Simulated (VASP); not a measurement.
# BeTe3 (C2) in VASP: single point with PBE

Aim: the single point of BeTe3 with PBE.

Everything below comes from runs of VASP 6.6.1. Logs are shortened: lines on timing, memory, paths and dates and some standing lists are left out, and cuts for length are marked.

**1. The cell of the first run**

The structure is monoclinic, space group C2 (No. 5). Conventional cell: a = 5.510 Å, b = 5.666 Å, c = 7.694 Å, α = 90.00°, β = 90.12°, γ = 90.00°. Within 3.2 Å of Be (site symmetry 2) lie 4 Te at 2.41 to 2.42 Å. Te (site symmetry 1) has 2 Be at 2.41 to 2.42 Å and 2 Te at 3.11 to 3.20 Å within 3.3 Å. Within 4.1 Å of Te (site symmetry 2) lie 8 Te at 3.11 to 3.95 Å.

**2. Single point, PBE**

Input file INCAR:

```
PREC     = Accurate       # precision mode
ENCUT    = 600            # plane-wave cutoff, eV
EDIFF    = 1E-6           # SCF threshold, eV
ISMEAR   = 0              # smearing method
SIGMA    = 0.1            # smearing width, eV
LREAL    = F              # projectors in reciprocal space
LASPH    = T              # aspherical terms in the spheres
NELM     = 120            # most SCF steps
ALGO     = Normal         # electronic algorithm
ISIF     = 2              # what is computed and relaxed
LWAVE    = F              # write WAVECAR
LCHARG   = F              # write CHGCAR
GGA      = PE             # functional
NBANDS   = 18             # bands
GGA_COMPAT= F
```

Input file KPOINTS:

```
regular mesh
0
Gamma
  4 4 2
```

Input file POSCAR:

```
BeTe3
1.0
    2.7551033369     -2.8330315356      0.0000000000
    2.7551033369      2.8330315356      0.0000000000
   -0.0165832931      0.0000000000      7.6940650127
Be Te
1 3
Direct
    0.0123126478      0.9876873522      0.0000000000
    0.5148468522      0.9718242096      0.1805649605
    0.0281757904      0.4851531478      0.8194350395
    0.5446647096      0.4553352904      0.5000000000
```

Potentials or basis: VASP PAW PBE potentials, release 64 (Be, Te).

On the command line:

```sh
$ cat potpaw_PBE.64/Be/POTCAR potpaw_PBE.64/Te/POTCAR > POTCAR
$ mpirun -np 1 vasp_std > vasp.out
```

OUTCAR:

```text
PREC = Accurate
   ENCUT = 600
   EDIFF = 1E-6
   ISMEAR = 0
   LREAL = F
   LASPH = T
   NELM = 120
   ISIF = 2
   GGA = PE

 ion  position               nearest neighbor table
   1  0.012  0.988  0.000-   2 2.41   3 2.41   2 2.42   3 2.42
   2  0.515  0.972  0.181-   1 2.41   1 2.42   4 3.11   4 3.20
   3  0.028  0.485  0.819-   1 2.41   1 2.42   4 3.11   4 3.20
   4  0.545  0.455  0.500-   2 3.11   3 3.11   2 3.20   3 3.20

  LATTYP: Found a base centered monoclinic cell.
 ALAT       =     5.5102066738
 B/A-ratio  =     1.0282850366
 C/A-ratio  =     1.3963329035
 COS(beta)  =    -0.0021553307

  Lattice vectors:

 A1 = (   2.7551033369,  -2.8330315356,   0.0000000000)
 A2 = (   2.7551033369,   2.8330315356,   0.0000000000)
 A3 = (  -0.0165832931,   0.0000000000,   7.6940650127)

Analysis of symmetry for initial positions (statically):
=====================================================================
 Subroutine PRICEL returns:
 Original cell was already a primitive cell.

 Routine SETGRP: Setting up the symmetry group for a
 base centered monoclinic supercell.

 Subroutine GETGRP returns: Found  2 space group operations
 (whereof  2 operations were pure point group operations)
 out of a pool of  4 trial point group operations.

The static configuration has the point symmetry C_2 .

Analysis of symmetry for dynamics (positions and initial velocities):
=====================================================================
 Subroutine PRICEL returns:
 Original cell was already a primitive cell.

 Routine SETGRP: Setting up the symmetry group for a
 base centered monoclinic supercell.

 Subroutine GETGRP returns: Found  2 space group operations
 (whereof  2 operations were pure point group operations)
 out of a pool of  4 trial point group operations.

The dynamic configuration has the point symmetry C_2 .

 Subroutine INISYM returns: Found  2 space group operations
 (whereof  2 operations are pure point group operations),
 and found     1 'primitive' translations

----------------------------------------------------------------------------------------

                                     Primitive cell

  volume of cell :     120.1089

  direct lattice vectors                    reciprocal lattice vectors
     2.755103337 -2.833031536  0.000000000     0.181481396 -0.176489387  0.000391153
     2.755103337  2.833031536  0.000000000     0.181481396  0.176489387  0.000391153
    -0.016583293  0.000000000  7.694065013     0.000000000  0.000000000  0.129970308

  length of vectors
     3.951792262  3.951792262  7.694082884     0.253148482  0.253148482  0.129970308

  position of ions in fractional coordinates (direct lattice)
     0.012312648  0.987687352  0.000000000
     0.514846852  0.971824210  0.180564960
     0.028175790  0.485153148  0.819435040
     0.544664710  0.455335290  0.500000000

  ion indices of the primitive-cell ions
   primitive index   ion index
                 1           1
                 2           2
                 3           3
                 4           4

----------------------------------------------------------------------------------------

 KPOINTS: regular mesh

Automatic generation of k-mesh.
 Grid dimensions read from file:
 generate k-points for:    4    4    2

 Generating k-lattice:

  Cartesian coordinates                     Fractional coordinates (reciprocal lattice)
     0.045370349 -0.044122347  0.000097788     0.250000000  0.000000000  0.000000000
     0.045370349  0.044122347  0.000097788     0.000000000  0.250000000  0.000000000
     0.000000000  0.000000000  0.064985154     0.000000000  0.000000000  0.500000000

  Length of vectors
     0.063287121  0.063287121  0.064985154

  Shift w.r.t. Gamma in fractional coordinates (k-lattice)
     0.000000000  0.000000000  0.000000000

 Subroutine IBZKPT returns following result:
 ===========================================

 Found     14 irreducible k-points:

 Following reciprocal coordinates:
            Coordinates               Weight
  0.000000  0.000000  0.000000      1.000000
  0.250000  0.000000  0.000000      4.000000
  0.500000  0.000000  0.000000      2.000000
  0.250000  0.250000  0.000000      2.000000
  0.500000  0.250000  0.000000      4.000000
 -0.250000  0.250000  0.000000      2.000000
  0.500000  0.500000  0.000000      1.000000
  0.000000  0.000000  0.500000      1.000000
  0.250000  0.000000  0.500000      4.000000
  0.500000  0.000000  0.500000      2.000000
  0.250000  0.250000  0.500000      2.000000
  0.500000  0.250000  0.500000      4.000000
 -0.250000  0.250000  0.500000      2.000000
  0.500000  0.500000  0.500000      1.000000
   k-points           NKPTS =     14   k-points in BZ     NKDIM =     14   number of bands    NBANDS=     18
   number of dos      NEDOS =    301   number of ions     NIONS =      4
   total plane-waves  NPLWV =  65536
   dimension x,y,z NGX =    32 NGY =   32 NGZ =   64
   dimension x,y,z NGXF=    64 NGYF=   64 NGZF=  128
   ions per type =               1   3
   NGX,Y,Z   is equivalent  to a cutoff of  13.46, 13.46, 13.83 a.u.
   NGXF,Y,Z  is equivalent  to a cutoff of  26.92, 26.92, 27.66 a.u.
 SYSTEM =  unknown system
   PREC   = accura    normal or accurate (medium, high low for compatibility)
   ISTART =      0    job   : 0-new  1-cont  2-samecut
   ICHARG =      2    charge: 1-file 2-atom 10-const
   ISPIN  =      1    spin polarized calculation?
   LNONCOLLINEAR =      F non collinear calculations
   LSORBIT =      F    spin-orbit coupling
   LASPH  =      T    aspherical Exc in radial PAW
   ENCUT  =  600.0 eV  44.10 Ry    6.64 a.u.   7.89  7.89 15.37*2*pi/ulx,y,z
   NELM   =    120;   NELMIN=  2; NELMDL= -5     # of ELM steps
   EDIFF  = 0.1E-05   stopping-criterion for ELM
   LREAL  =      F    real-space projection
   EDIFFG = 0.1E-04   stopping-criterion for IOM
   NSW    =      0    number of steps for IOM
   IBRION =     -1    ionic relax: 0-MD 1-quasi-New 2-CG
   NFREE  =      0    steps in history (QN), initial steepest desc. (CG)
   ISIF   =      2    stress and relaxation
   ISYM   =      2    0-nonsym 1-usesym 2-fastsym
   POTIM  = 0.5000    time-step for ionic-motion
   TEBEG  =    0.0;   TEEND  =   0.0 temperature during run
   PSTRESS=    0.0 pullay stress
   NELECT =      20.0000    total number of electrons
   NUPDOWN=      -1.0000    fix difference up-down
   EMIN   =  10.00;   EMAX   =-10.00  energy-range for DOS
   EFERMI =   0.00;   METHOD = LEGACY
   ISMEAR =     0;   SIGMA  =   0.10  broadening in eV -4-tet -1-fermi 0-gaus
   EFERMI_NEDOS =   21; number of points for ismear=-14 and -15
   IALGO  =     38    algorithm
   IMIX   =      4    mixing-type and parameters
     AMIX     =   0.40;   BMIX     =  1.00
     AMIX_MAG =   1.60;   BMIX_MAG =  1.00
  volume/ion in A,a.u.               =      30.03       202.63
  Fermi-wavevector in a.u.,A,eV,Ry     =   0.900658  1.701996 11.036833  0.811184
  Thomas-Fermi vector in A             =   2.023642
   LORBIT       =      0    0 simple, 1 ext, 2 COOP (PROOUT), +10 PAW based schemes
   GGA     = PE    functional components
   LHFCALC =     F    Hartree Fock is set to
   AEXX    =    0.0000 exact exchange contribution
   IVDW    =     0    specifies the selected vdW correction
   LEPSILON=     F    determine dielectric tensor
   LRPA    =     F    only Hartree local field effects (RPA)
 non-spin polarized calculation
 Gauss-broadening in eV      SIGMA  =   0.10
  energy-cutoff  :      600.00
  volume of cell :      120.11
 maximum number of plane-waves:      4038
   NGX = 15   NGY = 15   NGZ = 31

 number of electron      19.9999999 magnetization

 Free energy of the ion-electron system (eV)
  ---------------------------------------------------
  ext. energy  EPLUGINS =         0.00000000
  ---------------------------------------------------
  free energy    TOTEN  =       -12.82653737 eV

  energy without entropy =      -12.81466067  energy(sigma->0) =      -12.82059902

 E-fermi :   4.7496     XC(G=0):  -8.7728

 val. band max:        4.6111473352   @ k =   0.5000   0.2500   0.5000
 cond. band min:       4.7661813468   @ k =   0.5000   0.2500   0.0000
 fundamental gap:      0.1550340115
 Fermi energy:         4.7496254793

 k-point     1 :       0.0000    0.0000    0.0000
  band No.  band energies     occupation
      1      -7.8677      2.00000
      2      -6.2523      2.00000
      3      -5.6723      2.00000
      4       1.5962      2.00000
      5       2.0047      2.00000
      6       2.4671      2.00000
[... 10 lines left out ...]
     17      10.8004      0.00000
     18      11.3292      0.00000

 k-point     2 :       0.2500    0.0000    0.0000
  band No.  band energies     occupation
      1      -7.5066      2.00000
      2      -6.1517      2.00000
      3      -5.4682      2.00000
      4       0.5320      2.00000
      5       1.0488      2.00000
      6       1.7026      2.00000
[... 10 lines left out ...]
     17      11.0109      0.00000
     18      11.5252      0.00000

 k-point     3 :       0.5000    0.0000    0.0000
  band No.  band energies     occupation
      1      -6.9080      2.00000
      2      -6.3073      2.00000
      3      -5.1658      2.00000
      4      -0.2330      2.00000
      5      -0.0623      2.00000
      6       0.7917      2.00000
[... 10 lines left out ...]
     17      12.1422      0.00000
     18      12.3948      0.00000

 k-point     4 :       0.2500    0.2500    0.0000
  band No.  band energies     occupation
      1      -7.1315      2.00000
      2      -5.9897      2.00000
      3      -5.3506      2.00000
      4       0.6573      2.00000
      5       0.9004      2.00000
      6       1.1358      2.00000
[... 10 lines left out ...]
     17      11.0306      0.00000
     18      11.6812      0.00000

 k-point     5 :       0.5000    0.2500    0.0000
  band No.  band energies     occupation
      1      -6.5340      2.00000
      2      -6.0486      2.00000
      3      -5.1851      2.00000
      4      -0.0687      2.00000
      5       0.3342      2.00000
      6       1.0016      2.00000
[... 10 lines left out ...]
     17      11.3934      0.00000
     18      11.6363      0.00000

 k-point     6 :      -0.2500    0.2500    0.0000
  band No.  band energies     occupation
      1      -7.1592      2.00000
      2      -5.9586      2.00000
      3      -5.3743      2.00000
      4       0.7643      2.00000
      5       0.8742      2.00000
      6       1.1658      2.00000
[... 97 lines left out ...]
 k-point    11 :       0.2500    0.2500    0.5000
  band No.  band energies     occupation
      1      -6.8640      2.00000
      2      -6.5825      2.00000
      3      -4.9611      2.00000
      4       0.1770      2.00000
      5       1.2836      2.00000
      6       1.3383      2.00000
[... 10 lines left out ...]
     17      11.6505      0.00000
     18      12.3795      0.00000

 k-point    12 :       0.5000    0.2500    0.5000
  band No.  band energies     occupation
      1      -6.5016      2.00000
      2      -6.0361      2.00000
      3      -5.2686      2.00000
      4      -0.3395      2.00000
      5       0.8732      2.00000
      6       1.3920      2.00000
[... 10 lines left out ...]
     17      11.5567      0.00000
     18      12.5174      0.00000

 k-point    13 :      -0.2500    0.2500    0.5000
  band No.  band energies     occupation
      1      -6.8628      2.00000
      2      -6.6243      2.00000
      3      -4.9264      2.00000
      4       0.1972      2.00000
      5       1.3789      2.00000
      6       1.4008      2.00000
[... 10 lines left out ...]
     17      11.3926      0.00000
     18      12.1271      0.00000

 k-point    14 :       0.5000    0.5000    0.5000
  band No.  band energies     occupation
      1      -5.7850      2.00000
      2      -5.7636      2.00000
      3      -5.5363      2.00000
      4      -0.2660      2.00000
      5       0.4192      2.00000
      6       1.0043      2.00000
[... 10 lines left out ...]
     17      13.7646      0.00000
     18      14.2774      0.00000

------------------------ aborting loop because EDIFF is reached ----------------------------------------

  FORCE on cell =-STRESS in cart. coord.  units (eV):
  Direction    XX          YY          ZZ          XY          YZ          ZX
  --------------------------------------------------------------------------------------
  -------------------------------------------------------------------------------------
  Total        0.4138332      0.2194076     -0.5854509      0.0000000      0.0000000      0.0801360
  in kB        5.5202763      2.9267605     -7.8095481      0.0000000      0.0000000      1.0689639
  external PRESSURE =       0.2124962 kB  Pullay stress =       0.0000000 kB

 VOLUME and BASIS-vectors are now :
 -----------------------------------------------------------------------------
  energy-cutoff  :      600.00
  volume of cell :      120.11
      direct lattice vectors                 reciprocal lattice vectors
     2.755103337 -2.833031536  0.000000000     0.181481396 -0.176489387  0.000391153
     2.755103337  2.833031536  0.000000000     0.181481396  0.176489387  0.000391153
    -0.016583293  0.000000000  7.694065013     0.000000000  0.000000000  0.129970308

 POSITION                                       TOTAL-FORCE (eV/Angst)
 -----------------------------------------------------------------------------------
      2.75510      2.76327      0.00000         0.000000     -0.012479      0.000000
      4.09294      1.29463      1.38928        -0.004240     -0.011952     -0.056416
      1.40069      1.29463      6.30479         0.004240     -0.011952      0.056416
      2.74681     -0.25307      3.84703        -0.000000      0.036383      0.000000
 -----------------------------------------------------------------------------------
    total drift:                               -0.000000      0.000466     -0.000000

  FREE ENERGIE OF THE ION-ELECTRON SYSTEM (eV)
  ---------------------------------------------------
  free  energy   TOTEN  =       -12.8265373711 eV

  energy  without entropy=      -12.8146606719  energy(sigma->0) =      -12.82059902
```

It took 33 s on 1 thread of Intel Xeon 8481C, shared host; peak memory 0.24 GiB.

What came out:

| Property | Result |
| --- | --- |
| Free energy | -12.8265 eV |
| Pressure | 0.0 GPa |
| Largest force | 0.058 eV/Å |
| Band gap on the k mesh | zero (bands 10 and 11 overlap by 1.39 eV) |

Forces in eV/Å, atoms in the order of the input:
```
Be   0.000 -0.012  0.000
Te  -0.004 -0.012 -0.056
Te   0.004 -0.012  0.056
Te   0.000  0.036  0.000
```

Stress tensor (GPa, compression positive):
```
 0.55  0.00  0.11
 0.00  0.29  0.00
 0.11  0.00 -0.78
```

Levels at points of the mesh, in eV from the Fermi level:
| k point | band 6 | band 7 | band 8 | band 9 | band 10 | band 11 | band 12 | band 13 | band 14 | band 15 |
| --- | --- | --- | --- | --- | --- | --- | --- | --- | --- | --- |
| (0.00, 0.00, 0.00) | -2.28 | -2.23 | -0.52 | -0.47 | 0.51 | 0.62 | 1.95 | 2.50 | 3.07 | 5.55 |
| (0.50, 0.00, 0.00) | -3.96 | -1.30 | -0.88 | -0.65 | 0.15 | 0.38 | 1.26 | 3.65 | 4.69 | 5.00 |
| (0.50, 0.50, 0.00) | -3.66 | -3.50 | -3.24 | -2.80 | -0.88 | -0.85 | 1.93 | 2.67 | 4.99 | 5.07 |
| (0.00, 0.00, 0.50) | -1.96 | -1.28 | -1.27 | -0.19 | 0.54 | 1.43 | 1.46 | 2.67 | 3.45 | 4.27 |
| (0.50, 0.00, 0.50) | -3.21 | -2.90 | -1.29 | -0.90 | -0.85 | 1.14 | 2.11 | 3.79 | 4.99 | 5.49 |
| (0.50, 0.50, 0.50) | -3.75 | -3.71 | -3.32 | -1.25 | -0.39 | -0.29 | 0.18 | 3.35 | 3.45 | 3.89 |

Caveat: the k points lie up to 0.41 Å⁻¹ apart, too coarse for converged energies and pressures of a metal; spin-orbit coupling is left out, which moves the levels of the heavy elements.

The gap in the log of VASP goes by the Fermi energy; the results here count the filled bands.